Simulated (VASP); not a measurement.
# YHg (P4mm) in VASP: a series of runs

YHg is run at these levels: LDA; tasks: single point.

Everything below comes from runs of VASP 6.6.1. Logs are shortened: lines on timing, memory, paths and dates and some standing lists are left out, and cuts for length are marked.

## 1. The cell of the first run

It takes space group P4mm (No. 99, tetragonal). The conventional cell has a = 3.682 Å, b = 3.682 Å, c = 3.682 Å, α = 90.00°, β = 90.00°, γ = 90.00°. Y (site symmetry 4mm) has 8 Hg at 3.08 to 3.31 Å and 6 Y at 3.68 Å within 4.1 Å. Hg (site symmetry 4mm) has 8 Y at 3.08 to 3.31 Å and 6 Hg at 3.68 Å within 4.1 Å.

## 2. Single point, LDA (all Y atoms moved -0.200 Å, as atom 1 along Cartesian [0 0 1])

Contents of INCAR:

```
SYSTEM = YHg
PREC = Accurate
ENCUT = 520
EDIFF = 1E-7
ISMEAR = 0
SIGMA = 0.15
LREAL = .FALSE.
LASPH = .TRUE.
NELM = 80
ALGO = Fast
ISIF = 2
LWAVE = .FALSE.
LCHARG = .FALSE.
NBANDS = 18
```

Contents of KPOINTS:

```
regular mesh
0
G
  14 14 14
  0 0 0
```

Contents of POSCAR:

```
YHg
1.0
    3.6820000000      0.0000000000      0.0000000000
    0.0000000000      3.6820000000      0.0000000000
    0.0000000000      0.0000000000      3.6820000000
Y Hg
1 1
Direct
    0.5000000000      0.5000000000      0.4456816947
    0.0000000000      0.0000000000      0.0000000000
```

Potentials or basis: VASP PAW LDA potentials, release 64 (Y_sv, Hg).

Started as:

```
$ cat potpaw_LDA.64/Y_sv/POTCAR potpaw_LDA.64/Hg/POTCAR > POTCAR
$ mpirun -np 1 vasp_std > vasp.out
```

OUTCAR:

```text
SYSTEM = YHg
   PREC = Accurate
   ENCUT = 520
   EDIFF = 1E-7
   ISMEAR = 0
   LREAL = .FALSE.
   LASPH = .TRUE.
   NELM = 80
   ISIF = 2

 ion  position               nearest neighbor table
   1  0.500  0.500  0.446-   2 3.08   2 3.08   2 3.08   2 3.08   2 3.31   2 3.31   2 3.31   2 3.31

   2  0.000  0.000  0.000-   1 3.08   1 3.08   1 3.08   1 3.08   1 3.31   1 3.31   1 3.31   1 3.31

  LATTYP: Found a simple cubic cell.
 ALAT       =     3.6820000000

  Lattice vectors:

 A1 = (   3.6820000000,   0.0000000000,   0.0000000000)
 A2 = (   0.0000000000,   3.6820000000,   0.0000000000)
 A3 = (   0.0000000000,   0.0000000000,   3.6820000000)

Analysis of symmetry for initial positions (statically):
=====================================================================
 Subroutine PRICEL returns:
 Original cell was already a primitive cell.

 Routine SETGRP: Setting up the symmetry group for a
 simple cubic supercell.

 Subroutine GETGRP returns: Found  8 space group operations
 (whereof  8 operations were pure point group operations)
 out of a pool of 48 trial point group operations.

The static configuration has the point symmetry C_4v.

Analysis of symmetry for dynamics (positions and initial velocities):
=====================================================================
 Subroutine PRICEL returns:
 Original cell was already a primitive cell.

 Routine SETGRP: Setting up the symmetry group for a
 simple cubic supercell.

 Subroutine GETGRP returns: Found  8 space group operations
 (whereof  8 operations were pure point group operations)
 out of a pool of 48 trial point group operations.

The dynamic configuration has the point symmetry C_4v.

 Subroutine INISYM returns: Found  8 space group operations
 (whereof  8 operations are pure point group operations),
 and found     1 'primitive' translations

----------------------------------------------------------------------------------------

                                     Primitive cell

  volume of cell :      49.9173

  direct lattice vectors                    reciprocal lattice vectors
     3.682000000  0.000000000  0.000000000     0.271591526  0.000000000  0.000000000
     0.000000000  3.682000000  0.000000000     0.000000000  0.271591526  0.000000000
     0.000000000  0.000000000  3.682000000     0.000000000  0.000000000  0.271591526

  length of vectors
     3.682000000  3.682000000  3.682000000     0.271591526  0.271591526  0.271591526

  position of ions in fractional coordinates (direct lattice)
     0.500000000  0.500000000  0.445681695
     0.000000000  0.000000000  0.000000000

  ion indices of the primitive-cell ions
   primitive index   ion index
                 1           1
                 2           2

----------------------------------------------------------------------------------------

 KPOINTS: regular mesh

Automatic generation of k-mesh.
 Grid dimensions read from file:
 generate k-points for:   14   14   14

 Generating k-lattice:

  Cartesian coordinates                     Fractional coordinates (reciprocal lattice)
     0.019399395  0.000000000  0.000000000     0.071428571  0.000000000  0.000000000
     0.000000000  0.019399395  0.000000000     0.000000000  0.071428571  0.000000000
     0.000000000  0.000000000  0.019399395     0.000000000  0.000000000  0.071428571

  Length of vectors
     0.019399395  0.019399395  0.019399395

  Shift w.r.t. Gamma in fractional coordinates (k-lattice)
     0.000000000  0.000000000  0.000000000

 Subroutine IBZKPT returns following result:
 ===========================================

 Found    288 irreducible k-points:

 Following reciprocal coordinates:
            Coordinates               Weight
  0.000000  0.000000  0.000000      1.000000
  0.071429  0.000000  0.000000      4.000000
  0.000000  0.000000  0.071429      2.000000
  0.142857  0.000000  0.000000      4.000000
  0.000000  0.000000  0.142857      2.000000
  0.214286  0.000000  0.000000      4.000000
[... 16 lines left out ...]
  0.071429  0.000000  0.214286      8.000000
  0.285714  0.071429  0.000000      8.000000
 [... further k-points ...]
   k-points           NKPTS =    288   k-points in BZ     NKDIM =    288   number of bands    NBANDS=     18
   number of dos      NEDOS =    301   number of ions     NIONS =      2
   total plane-waves  NPLWV =  21952
   dimension x,y,z NGX =    28 NGY =   28 NGZ =   28
   dimension x,y,z NGXF=    56 NGYF=   56 NGZF=   56
   ions per type =               1   1
   NGX,Y,Z   is equivalent  to a cutoff of  12.64, 12.64, 12.64 a.u.
   NGXF,Y,Z  is equivalent  to a cutoff of  25.28, 25.28, 25.28 a.u.
 SYSTEM =  YHg
   PREC   = accura    normal or accurate (medium, high low for compatibility)
   ISTART =      0    job   : 0-new  1-cont  2-samecut
   ICHARG =      2    charge: 1-file 2-atom 10-const
   ISPIN  =      1    spin polarized calculation?
   LNONCOLLINEAR =      F non collinear calculations
   LSORBIT =      F    spin-orbit coupling
   LASPH  =      T    aspherical Exc in radial PAW
   ENCUT  =  520.0 eV  38.22 Ry    6.18 a.u.   6.85  6.85  6.85*2*pi/ulx,y,z
   NELM   =     80;   NELMIN=  2; NELMDL= -5     # of ELM steps
   EDIFF  = 0.1E-06   stopping-criterion for ELM
   LREAL  =      F    real-space projection
   EDIFFG = 0.1E-05   stopping-criterion for IOM
   NSW    =      0    number of steps for IOM
   IBRION =     -1    ionic relax: 0-MD 1-quasi-New 2-CG
   NFREE  =      0    steps in history (QN), initial steepest desc. (CG)
   ISIF   =      2    stress and relaxation
   ISYM   =      2    0-nonsym 1-usesym 2-fastsym
   POTIM  = 0.5000    time-step for ionic-motion
   TEBEG  =    0.0;   TEEND  =   0.0 temperature during run
   PSTRESS=    0.0 pullay stress
   NELECT =      23.0000    total number of electrons
   NUPDOWN=      -1.0000    fix difference up-down
   EMIN   =  10.00;   EMAX   =-10.00  energy-range for DOS
   EFERMI =   0.00;   METHOD = LEGACY
   ISMEAR =     0;   SIGMA  =   0.15  broadening in eV -4-tet -1-fermi 0-gaus
   EFERMI_NEDOS =   21; number of points for ismear=-14 and -15
   IALGO  =     68    algorithm
   IMIX   =      4    mixing-type and parameters
     AMIX     =   0.40;   BMIX     =  1.00
     AMIX_MAG =   1.60;   BMIX_MAG =  1.00
  volume/ion in A,a.u.               =      24.96       168.43
  Fermi-wavevector in a.u.,A,eV,Ry     =   1.264446  2.389457 21.753321  1.598824
  Thomas-Fermi vector in A             =   2.397751
   LORBIT       =      0    0 simple, 1 ext, 2 COOP (PROOUT), +10 PAW based schemes
   GGA     = CA    functional components
   LHFCALC =     F    Hartree Fock is set to
   AEXX    =    0.0000 exact exchange contribution
   IVDW    =     0    specifies the selected vdW correction
   LEPSILON=     F    determine dielectric tensor
   LRPA    =     F    only Hartree local field effects (RPA)
 non-spin polarized calculation
 RMM-DIIS sequential band-by-band and
 Gauss-broadening in eV      SIGMA  =   0.15
  energy-cutoff  :      520.00
  volume of cell :       49.92
 maximum number of plane-waves:      1376
 NGX is ok and might be reduce to    28

 number of electron      23.0000003 magnetization

 Free energy of the ion-electron system (eV)
  ---------------------------------------------------
  ext. energy  EPLUGINS =         0.00000000
  ---------------------------------------------------
  free energy    TOTEN  =        -9.15814354 eV

  energy without entropy =       -9.13427706  energy(sigma->0) =       -9.14621030

 E-fermi :   3.8336     XC(G=0): -10.8600

 val. band max:        3.8333360391   @ k =   0.1429   0.1429   0.0000
 cond. band min:       3.8365549946   @ k =   0.2143   0.2143   0.2857
 fundamental gap:      0.0032189555
 Fermi energy:         3.8335504090

 k-point     1 :       0.0000    0.0000    0.0000
  band No.  band energies     occupation
      1     -39.0677      2.00000
      2     -19.0806      2.00000
      3     -19.0806      2.00000
      4     -19.0664      2.00000
      5      -4.1536      2.00000
      6      -3.9815      2.00000
[... 10 lines left out ...]
     17       8.3680      0.00000
     18       8.5427      0.00000

 k-point     2 :       0.0714    0.0000    0.0000
  band No.  band energies     occupation
      1     -39.0669      2.00000
      2     -19.0944      2.00000
      3     -19.0798      2.00000
      4     -19.0654      2.00000
      5      -4.0814      2.00000
      6      -3.9606      2.00000
[... 10 lines left out ...]
     17       8.9045      0.00000
     18       9.0099      0.00000

 k-point     3 :       0.0000    0.0000    0.0714
  band No.  band energies     occupation
      1     -39.0669      2.00000
      2     -19.0800      2.00000
      3     -19.0797      2.00000
      4     -19.0797      2.00000
      5      -4.0834      2.00000
      6      -3.9741      2.00000
[... 10 lines left out ...]
     17       8.8737      0.00000
     18       8.8737      0.00000

 k-point     4 :       0.1429    0.0000    0.0000
  band No.  band energies     occupation
      1     -39.0645      2.00000
      2     -19.1327      2.00000
      3     -19.0773      2.00000
      4     -19.0628      2.00000
      5      -3.9423      2.00000
      6      -3.9174      2.00000
[... 375 lines left out ...]
      4     -19.0718      2.00000
      5      -3.8924      2.00000
      6      -3.7962      2.00000
[... 10 lines left out ...]
     17      10.1506      0.00000
     18      10.8210      0.00000

 k-point    23 :       0.0714    0.0000    0.2143
  band No.  band energies     occupation
      1     -39.0603      2.00000
      2     -19.1706      2.00000
      3     -19.0867      2.00000
      4     -19.0726      2.00000
      5      -3.9062      2.00000
      6      -3.7939      2.00000
[... 10 lines left out ...]
     17      10.1382      0.00000
     18      10.7587      0.00000

 k-point    24 :       0.2857    0.0714    0.0000
  band No.  band energies     occupation
      1     -39.0565      2.00000
      2     -19.2455      2.00000
      3     -19.0826      2.00000
      4     -19.0535      2.00000
      5      -3.8537      2.00000
      6      -3.7129      2.00000
[... 10 lines left out ...]
     17      11.0315      0.00000
     18      11.5952      0.00000

 [... further k-points ...]

------------------------ aborting loop because EDIFF is reached ----------------------------------------

  FORCE on cell =-STRESS in cart. coord.  units (eV):
  Direction    XX          YY          ZZ          XY          YZ          ZX
  --------------------------------------------------------------------------------------
  -------------------------------------------------------------------------------------
  Total       -0.7619935     -0.7619935     -0.8629291      0.0000000      0.0000000      0.0000000
  in kB      -24.4574134    -24.4574134    -27.6971018      0.0000000      0.0000000      0.0000000
  external PRESSURE =     -25.5373095 kB  Pullay stress =       0.0000000 kB

 VOLUME and BASIS-vectors are now :
 -----------------------------------------------------------------------------
  energy-cutoff  :      520.00
  volume of cell :       49.92
      direct lattice vectors                 reciprocal lattice vectors
     3.682000000  0.000000000  0.000000000     0.271591526  0.000000000  0.000000000
     0.000000000  3.682000000  0.000000000     0.000000000  0.271591526  0.000000000
     0.000000000  0.000000000  3.682000000     0.000000000  0.000000000  0.271591526

 POSITION                                       TOTAL-FORCE (eV/Angst)
 -----------------------------------------------------------------------------------
      1.84100      1.84100      1.64100        -0.000000      0.000000      0.381251
      0.00000      0.00000      0.00000         0.000000     -0.000000     -0.381251
 -----------------------------------------------------------------------------------
    total drift:                               -0.000000      0.000000     -0.000088

  FREE ENERGIE OF THE ION-ELECTRON SYSTEM (eV)
  ---------------------------------------------------
  free  energy   TOTEN  =        -9.1581435435 eV

  energy  without entropy=       -9.1342770616  energy(sigma->0) =       -9.14621030
```

Run time: 2.3 min. Hardware: 1 thread of Intel Xeon 6975P-C (Granite Rapids), shared host; peak memory 0.4 GiB.

Results:

* Free energy: -9.1581 eV
* Pressure: -2.6 GPa
* Largest force: 0.381 eV/Å
* Band gap on the k mesh: zero (an odd number of electrons rules out a gap without spin polarisation)

Forces in eV/Å, atoms in the order of the input:
```
Y    0.000  0.000  0.381
Hg   0.000  0.000 -0.381
```

Levels at points of the mesh, in eV from the Fermi level:
| k point | band 8 | band 9 | band 10 | band 11 | band 12 | band 13 | band 14 | band 15 |
| --- | --- | --- | --- | --- | --- | --- | --- | --- |
| (0.00, 0.00, 0.00) | -7.24 | -7.21 | -7.21 | 0.12 | 0.27 | 3.70 | 3.70 | 3.80 |
| (0.50, 0.00, 0.00) | -7.34 | -7.16 | -5.00 | -3.61 | 0.07 | 1.03 | 1.13 | 3.60 |
| (0.00, 0.00, 0.50) | -7.32 | -7.18 | -5.04 | -3.57 | 0.04 | 1.05 | 1.05 | 3.57 |
| (0.50, 0.50, 0.00) | -7.46 | -6.82 | -4.62 | -0.50 | -0.50 | 0.49 | 2.78 | 2.78 |
| (0.00, 0.50, 0.50) | -7.48 | -6.81 | -4.54 | -0.57 | -0.52 | 0.63 | 2.80 | 2.88 |
| (0.50, 0.50, 0.50) | -6.80 | -6.79 | -2.48 | -1.97 | -1.97 | -1.46 | 4.85 | 4.86 |

Caveat: the cell differs from its parent crystal (all Y atoms moved -0.200 Å, as atom 1 along Cartesian [0 0 1]); spin-orbit coupling is left out, which moves the levels of the heavy elements.

## 3. Single point, LDA (all Y atoms moved +0.150 Å, as atom 1 along Cartesian [0 0 1])

Contents of INCAR:

```
SYSTEM = YHg
PREC = Accurate
ENCUT = 520
EDIFF = 1E-6
ISMEAR = 0
SIGMA = 0.15
LREAL = .FALSE.
LASPH = .TRUE.
NELM = 80
ALGO = Fast
ISIF = 2
LWAVE = .FALSE.
LCHARG = .TRUE.
LELF = .TRUE.
LVHAR = .TRUE.
NBANDS = 18
```

KPOINTS is that of step 2.

POSCAR, as its differences from that of step 2:

```diff
@@ -8,3 +8,3 @@
 Direct
-    0.5000000000      0.5000000000      0.4456816947
+    0.5000000000      0.5000000000      0.5407387290
     0.0000000000      0.0000000000      0.0000000000
```

Potentials or basis: VASP PAW LDA potentials, release 64 (Y_sv, Hg).

Started as:

```
$ cat potpaw_LDA.64/Y_sv/POTCAR potpaw_LDA.64/Hg/POTCAR > POTCAR
$ mpirun -np 1 vasp_std > vasp.out
```

It took 1.9 min on 1 thread of Intel Xeon 6975P-C (Granite Rapids), shared host; peak memory 0.39 GiB.

Results (log left out):

```
Free energy            : -9.1749 eV
Pressure               : -2.9 GPa
Largest force          : 0.288 eV/Å
Band gap on the k mesh : zero (an odd number of electrons rules out a gap without spin polarisation)
```

Forces on the atoms (eV/Å):
```
Y    0.000  0.000 -0.288
Hg   0.000  0.000  0.288
```

Stress tensor (GPa, compression positive):
```
-2.79  0.00  0.00
 0.00 -2.79  0.00
 0.00  0.00 -2.97
```

Levels at points of the mesh, in eV from the Fermi level:
```csv
k point,band 8,band 9,band 10,band 11,band 12,band 13,band 14,band 15
"(0.00, 0.00, 0.00)",-7.23,-7.21,-7.21,0.17,0.25,3.73,3.73,3.79
"(0.50, 0.00, 0.00)",-7.33,-7.15,-5.00,-3.62,0.04,1.02,1.08,3.57
"(0.00, 0.00, 0.50)",-7.32,-7.16,-5.02,-3.60,0.02,1.03,1.03,3.55
"(0.50, 0.50, 0.00)",-7.46,-6.81,-4.60,-0.50,-0.50,0.49,2.80,2.80
"(0.00, 0.50, 0.50)",-7.47,-6.80,-4.55,-0.55,-0.52,0.57,2.81,2.86
"(0.50, 0.50, 0.50)",-6.79,-6.78,-2.36,-1.98,-1.98,-1.59,4.85,4.85
```

Caveat: the cell differs from its parent crystal (all Y atoms moved +0.150 Å, as atom 1 along Cartesian [0 0 1]); spin-orbit coupling is left out, which moves the levels of the heavy elements.
